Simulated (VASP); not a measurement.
# InSb (I-4m2) in VASP: further runs

InSb is run at these levels: PBE; tasks: single point.

All numbers are computed with VASP 6.6.1; they aren't measurements. Logs are shortened: lines on timing, memory, paths and dates and some standing lists are left out, and cuts for length are marked.

## Step 1: The cell of the first run

Symmetry: I-4m2, No. 119, tetragonal system. Conventional cell: a = 4.764 Å, b = 4.764 Å, c = 5.960 Å, α = 90.00°, β = 90.00°, γ = 90.00°. Within 3.7 Å of In (site symmetry -4m2) lie 4 Sb at 2.81 Å. Sb (site symmetry -4m2) has 4 In at 2.81 Å within 3.7 Å.

## Step 2: Single point, PBE (strain +0.040 along x and y, -0.080 along z)

Input file INCAR:

```
PREC = Accurate
ENCUT = 520
EDIFF = 1E-7
ISMEAR = 0
SIGMA = 0.15
LREAL = F
LASPH = T
NELM = 60
ALGO = Normal
ISIF = 2
LWAVE = F
LCHARG = T
GGA = PE
LELF = T
LVHAR = T
NBANDS = 16
```

Input file KPOINTS:

```
regular mesh
0
Gamma
  12 12 12
```

Input file POSCAR:

```
InSb
1.0
    0.0000000000      3.3686640000      2.9799720000
    3.3686640000      0.0000000000      2.9799720000
    3.3686640000      3.3686640000      0.0000000000
In Sb
1 1
Direct
    0.0000000000      0.0000000000      0.0000000000
    0.7500000000      0.7500000000      0.7500000000
```

Potentials or basis: VASP PAW PBE potentials, release 64 (In_d, Sb).

On the command line:

```
$ cat potpaw_PBE.64/In_d/POTCAR potpaw_PBE.64/Sb/POTCAR > POTCAR
$ mpirun -np 1 vasp_std > vasp.out
```

OUTCAR:

```text
PREC = Accurate
   ENCUT = 520
   EDIFF = 1E-7
   ISMEAR = 0
   LREAL = F
   LASPH = T
   NELM = 60
   ISIF = 2
   GGA = PE

 ion  position               nearest neighbor table
   1  0.000  0.000  0.000-   2 2.81   2 2.81   2 2.81   2 2.81
   2  0.750  0.750  0.750-   1 2.81   1 2.81   1 2.81   1 2.81

  LATTYP: Found a body centered tetragonal cell.
 ALAT       =     4.7640103159
 C/A-ratio  =     1.2510350744

  Lattice vectors:

 A1 = (   0.0000000000,  -3.3686640000,  -2.9799720000)
 A2 = (   0.0000000000,   3.3686640000,  -2.9799720000)
 A3 = (   3.3686640000,   0.0000000000,   2.9799720000)

Analysis of symmetry for initial positions (statically):
=====================================================================
 Subroutine PRICEL returns:
 Original cell was already a primitive cell.

 Routine SETGRP: Setting up the symmetry group for a
 body centered tetragonal supercell.

 Subroutine GETGRP returns: Found  8 space group operations
 (whereof  8 operations were pure point group operations)
 out of a pool of 16 trial point group operations.

The static configuration has the point symmetry D_2d.

Analysis of symmetry for dynamics (positions and initial velocities):
=====================================================================
 Subroutine PRICEL returns:
 Original cell was already a primitive cell.

 Routine SETGRP: Setting up the symmetry group for a
 body centered tetragonal supercell.

 Subroutine GETGRP returns: Found  8 space group operations
 (whereof  8 operations were pure point group operations)
 out of a pool of 16 trial point group operations.

The dynamic configuration has the point symmetry D_2d.

 Subroutine INISYM returns: Found  8 space group operations
 (whereof  8 operations are pure point group operations),
 and found     1 'primitive' translations

----------------------------------------------------------------------------------------

                                     Primitive cell

  volume of cell :      67.6328

  direct lattice vectors                    reciprocal lattice vectors
     0.000000000  3.368664000  2.979972000    -0.148426795  0.148426795  0.167786811
     3.368664000  0.000000000  2.979972000     0.148426795 -0.148426795  0.167786811
     3.368664000  3.368664000  0.000000000     0.148426795  0.148426795 -0.167786811

  length of vectors
     4.497569373  4.497569373  4.764010316     0.268725587  0.268725587  0.268725587

  position of ions in fractional coordinates (direct lattice)
     0.000000000  0.000000000  0.000000000
     0.750000000  0.750000000  0.750000000

  ion indices of the primitive-cell ions
   primitive index   ion index
                 1           1
                 2           2

----------------------------------------------------------------------------------------

 KPOINTS: regular mesh

Automatic generation of k-mesh.
 Grid dimensions read from file:
 generate k-points for:   12   12   12

 Generating k-lattice:

  Cartesian coordinates                     Fractional coordinates (reciprocal lattice)
    -0.012368900  0.012368900  0.013982234     0.083333333  0.000000000  0.000000000
     0.012368900 -0.012368900  0.013982234     0.000000000  0.083333333  0.000000000
     0.012368900  0.012368900 -0.013982234     0.000000000  0.000000000  0.083333333

  Length of vectors
     0.022393799  0.022393799  0.022393799

  Shift w.r.t. Gamma in fractional coordinates (k-lattice)
     0.000000000  0.000000000  0.000000000

 Subroutine IBZKPT returns following result:
 ===========================================

 Found    163 irreducible k-points:

 Following reciprocal coordinates:
            Coordinates               Weight
  0.000000  0.000000  0.000000      1.000000
  0.083333  0.000000  0.000000      8.000000
  0.166667  0.000000  0.000000      8.000000
  0.250000  0.000000  0.000000      8.000000
  0.333333  0.000000  0.000000      8.000000
  0.416667 -0.000000  0.000000      8.000000
[... 16 lines left out ...]
  0.500000  0.166667  0.000000      8.000000
 -0.416667  0.166667  0.000000      8.000000
 [... further k-points ...]
   k-points           NKPTS =    163   k-points in BZ     NKDIM =    163   number of bands    NBANDS=     16
   number of dos      NEDOS =    301   number of ions     NIONS =      2
   total plane-waves  NPLWV =  46656
   dimension x,y,z NGX =    36 NGY =   36 NGZ =   36
   dimension x,y,z NGXF=    72 NGYF=   72 NGZF=   72
   ions per type =               1   1
   NGX,Y,Z   is equivalent  to a cutoff of  13.31, 13.31, 12.56 a.u.
   NGXF,Y,Z  is equivalent  to a cutoff of  26.61, 26.61, 25.13 a.u.
 SYSTEM =  unknown system
   PREC   = accura    normal or accurate (medium, high low for compatibility)
   ISTART =      0    job   : 0-new  1-cont  2-samecut
   ICHARG =      2    charge: 1-file 2-atom 10-const
   ISPIN  =      1    spin polarized calculation?
   LNONCOLLINEAR =      F non collinear calculations
   LSORBIT =      F    spin-orbit coupling
   LASPH  =      T    aspherical Exc in radial PAW
   ENCUT  =  520.0 eV  38.22 Ry    6.18 a.u.   8.36  8.36  8.86*2*pi/ulx,y,z
   NELM   =     60;   NELMIN=  2; NELMDL= -5     # of ELM steps
   EDIFF  = 0.1E-06   stopping-criterion for ELM
   LREAL  =      F    real-space projection
   EDIFFG = 0.1E-05   stopping-criterion for IOM
   NSW    =      0    number of steps for IOM
   IBRION =     -1    ionic relax: 0-MD 1-quasi-New 2-CG
   NFREE  =      0    steps in history (QN), initial steepest desc. (CG)
   ISIF   =      2    stress and relaxation
   ISYM   =      2    0-nonsym 1-usesym 2-fastsym
   POTIM  = 0.5000    time-step for ionic-motion
   TEBEG  =    0.0;   TEEND  =   0.0 temperature during run
   PSTRESS=    0.0 pullay stress
   NELECT =      18.0000    total number of electrons
   NUPDOWN=      -1.0000    fix difference up-down
   EMIN   =  10.00;   EMAX   =-10.00  energy-range for DOS
   EFERMI =   0.00;   METHOD = LEGACY
   ISMEAR =     0;   SIGMA  =   0.15  broadening in eV -4-tet -1-fermi 0-gaus
   EFERMI_NEDOS =   21; number of points for ismear=-14 and -15
   IALGO  =     38    algorithm
   IMIX   =      4    mixing-type and parameters
     AMIX     =   0.40;   BMIX     =  1.00
     AMIX_MAG =   1.60;   BMIX_MAG =  1.00
  volume/ion in A,a.u.               =      33.82       228.20
  Fermi-wavevector in a.u.,A,eV,Ry     =   1.053044  1.989964 15.087520  1.108901
  Thomas-Fermi vector in A             =   2.188150
   LORBIT       =      0    0 simple, 1 ext, 2 COOP (PROOUT), +10 PAW based schemes
   GGA     = PE    functional components
   LHFCALC =     F    Hartree Fock is set to
   AEXX    =    0.0000 exact exchange contribution
   IVDW    =     0    specifies the selected vdW correction
   LEPSILON=     F    determine dielectric tensor
   LRPA    =     F    only Hartree local field effects (RPA)
 non-spin polarized calculation
 Gauss-broadening in eV      SIGMA  =   0.15
  energy-cutoff  :      520.00
  volume of cell :       67.63
 maximum number of plane-waves:      1837
 NGX is ok and might be reduce to    36

 number of electron      17.9999995 magnetization

 Free energy of the ion-electron system (eV)
  ---------------------------------------------------
  ext. energy  EPLUGINS =         0.00000000
  ---------------------------------------------------
  free energy    TOTEN  =        -6.85533198 eV

  energy without entropy =       -6.85502744  energy(sigma->0) =       -6.85517971

 E-fermi :   5.3977     XC(G=0):  -8.7255

 val. band max:        5.2245234439   @ k =   0.0833   0.0000   0.0000
 cond. band min:       5.4851086825   @ k =   0.0000   0.0000   0.0000
 fundamental gap:      0.2605852386
 Fermi energy:         5.3976558796

 k-point     1 :       0.0000    0.0000    0.0000
  band No.  band energies     occupation
      1      -9.4643      2.00000
      2      -9.4643      2.00000
      3      -9.4406      2.00000
      4      -9.3855      2.00000
      5      -9.3648      2.00000
      6      -5.5609      2.00000
[... 8 lines left out ...]
     15      12.5807      0.00000
     16      13.3508      0.00000

 k-point     2 :       0.0833    0.0000    0.0000
  band No.  band energies     occupation
      1      -9.4656      2.00000
      2      -9.4627      2.00000
      3      -9.4413      2.00000
      4      -9.3857      2.00000
      5      -9.3646      2.00000
      6      -5.4970      2.00000
[... 8 lines left out ...]
     15      12.2594      0.00000
     16      12.8637      0.00000

 k-point     3 :       0.1667    0.0000    0.0000
  band No.  band energies     occupation
      1      -9.4711      2.00000
      2      -9.4587      2.00000
      3      -9.4410      2.00000
      4      -9.3862      2.00000
      5      -9.3638      2.00000
      6      -5.3102      2.00000
[... 8 lines left out ...]
     15      12.0631      0.00000
     16      12.7948      0.00000

 k-point     4 :       0.2500    0.0000    0.0000
  band No.  band energies     occupation
      1      -9.4812      2.00000
      2      -9.4537      2.00000
      3      -9.4383      2.00000
      4      -9.3867      2.00000
      5      -9.3623      2.00000
      6      -5.0178      2.00000
[... 8 lines left out ...]
     15      12.3365      0.00000
     16      13.1482      0.00000

 k-point     5 :       0.3333    0.0000    0.0000
  band No.  band energies     occupation
      1      -9.4923      2.00000
      2      -9.4493      2.00000
      3      -9.4347      2.00000
      4      -9.3868      2.00000
      5      -9.3600      2.00000
      6      -4.6604      2.00000
[... 8 lines left out ...]
     15      13.0692      0.00000
     16      13.2380      0.00000

 k-point     6 :       0.4167   -0.0000    0.0000
  band No.  band energies     occupation
      1      -9.5007      2.00000
      2      -9.4464      2.00000
      3      -9.4322      2.00000
      4      -9.3866      2.00000
      5      -9.3579      2.00000
      6      -4.3286      2.00000
[... 8 lines left out ...]
     15      13.8042      0.00000
     16      14.0849      0.00000

 k-point     7 :       0.5000    0.0000    0.0000
  band No.  band energies     occupation
      1      -9.5037      2.00000
      2      -9.4455      2.00000
      3      -9.4313      2.00000
      4      -9.3865      2.00000
      5      -9.3571      2.00000
      6      -4.1824      2.00000
[... 8 lines left out ...]
     15      13.9171      0.00000
     16      14.8774      0.00000

 k-point     8 :       0.0833    0.0833    0.0000
  band No.  band energies     occupation
      1      -9.4613      2.00000
      2      -9.4613      2.00000
      3      -9.4479      2.00000
      4      -9.3869      2.00000
      5      -9.3638      2.00000
      6      -5.4642      2.00000
[... 8 lines left out ...]
     15      12.6676      0.00000
     16      13.4621      0.00000

 k-point     9 :       0.1667    0.0833    0.0000
  band No.  band energies     occupation
      1      -9.4645      2.00000
      2      -9.4573      2.00000
      3      -9.4502      2.00000
      4      -9.3885      2.00000
      5      -9.3625      2.00000
      6      -5.3072      2.00000
[... 8 lines left out ...]
     15      12.6000      0.00000
     16      12.9335      0.00000
[... 172 lines left out ...]
 k-point    19 :       0.1667    0.1667    0.0000
  band No.  band energies     occupation
      1      -9.4672      2.00000
      2      -9.4530      2.00000
      3      -9.4530      2.00000
      4      -9.3912      2.00000
      5      -9.3608      2.00000
      6      -5.1810      2.00000
[... 8 lines left out ...]
     15      12.9282      0.00000
     16      13.0598      0.00000

 k-point    20 :       0.2500    0.1667    0.0000
  band No.  band energies     occupation
      1      -9.4809      2.00000
      2      -9.4475      2.00000
      3      -9.4463      2.00000
      4      -9.3937      2.00000
      5      -9.3589      2.00000
      6      -4.9428      2.00000
[... 8 lines left out ...]
     15      13.1606      0.00000
     16      13.6376      0.00000

 k-point    21 :       0.3333    0.1667    0.0000
  band No.  band energies     occupation
      1      -9.4944      2.00000
      2      -9.4424      2.00000
      3      -9.4394      2.00000
      4      -9.3951      2.00000
      5      -9.3569      2.00000
      6      -4.6198      2.00000
[... 8 lines left out ...]
     15      13.7516      0.00000
     16      13.7713      0.00000

 k-point    22 :       0.4167    0.1667    0.0000
  band No.  band energies     occupation
      1      -9.5045      2.00000
      2      -9.4390      2.00000
      3      -9.4341      2.00000
      4      -9.3948      2.00000
      5      -9.3556      2.00000
      6      -4.2726      2.00000
[... 8 lines left out ...]
     15      14.1869      0.00000
     16      14.6835      0.00000

 k-point    23 :       0.5000    0.1667    0.0000
  band No.  band energies     occupation
      1      -9.5094      2.00000
      2      -9.4377      2.00000
      3      -9.4309      2.00000
      4      -9.3930      2.00000
      5      -9.3558      2.00000
      6      -4.0230      2.00000
[... 8 lines left out ...]
     15      14.6103      0.00000
     16      14.7576      0.00000

 k-point    24 :      -0.4167    0.1667    0.0000
  band No.  band energies     occupation
      1      -9.5087      2.00000
      2      -9.4386      2.00000
      3      -9.4295      2.00000
      4      -9.3903      2.00000
      5      -9.3578      2.00000
      6      -4.0250      2.00000
[... 8 lines left out ...]
     15      13.5812      0.00000
     16      14.3373      0.00000

 [... further k-points ...]
[... 5 lines left out ...]
  --------------------------------------------------------------------------------------
  -------------------------------------------------------------------------------------
  Total        0.9923142      0.9923142      1.9762277      0.0000000      0.0000000     -0.0000000
  in kB       23.5072720     23.5072720     46.8155348      0.0000000      0.0000000     -0.0000000
  external PRESSURE =      31.2766929 kB  Pullay stress =       0.0000000 kB

 VOLUME and BASIS-vectors are now :
 -----------------------------------------------------------------------------
  energy-cutoff  :      520.00
  volume of cell :       67.63
      direct lattice vectors                 reciprocal lattice vectors
     0.000000000  3.368664000  2.979972000    -0.148426795  0.148426795  0.167786811
     3.368664000  0.000000000  2.979972000     0.148426795 -0.148426795  0.167786811
     3.368664000  3.368664000  0.000000000     0.148426795  0.148426795 -0.167786811

 POSITION                                       TOTAL-FORCE (eV/Angst)
 -----------------------------------------------------------------------------------
      0.00000      0.00000      0.00000         0.000000      0.000000     -0.000000
      5.05300      5.05300      4.46996        -0.000000     -0.000000      0.000000
 -----------------------------------------------------------------------------------
    total drift:                                0.000000      0.000000      0.000000

  FREE ENERGIE OF THE ION-ELECTRON SYSTEM (eV)
  ---------------------------------------------------
  free  energy   TOTEN  =        -6.8553319849 eV

  energy  without entropy=       -6.8550274393  energy(sigma->0) =       -6.85517971
```

Run time: 2.2 min. Hardware: 1 thread of Intel Xeon Platinum 8259CL at 2.50GHz (Skylake/Cascade Lake), shared host; peak memory 0.34 GiB.

Results:

- Free energy: -6.8553 eV
- Pressure: 3.1 GPa
- Band gap on the k mesh: 0.26 eV (least direct gap 0.51 eV)

Stress tensor (GPa, compression positive):
```
2.35 0.00 0.00
0.00 2.35 0.00
0.00 0.00 4.68
```

Caveat: the cell differs from its parent crystal (strain +0.040 along x and y, -0.080 along z); the cell stands under pressure; semilocal functionals underestimate gaps, and a narrow one can read as zero; spin-orbit coupling is left out, which moves the levels of the heavy elements. A k mesh can miss the band edges.

(Part 1 of 2 ends here.)
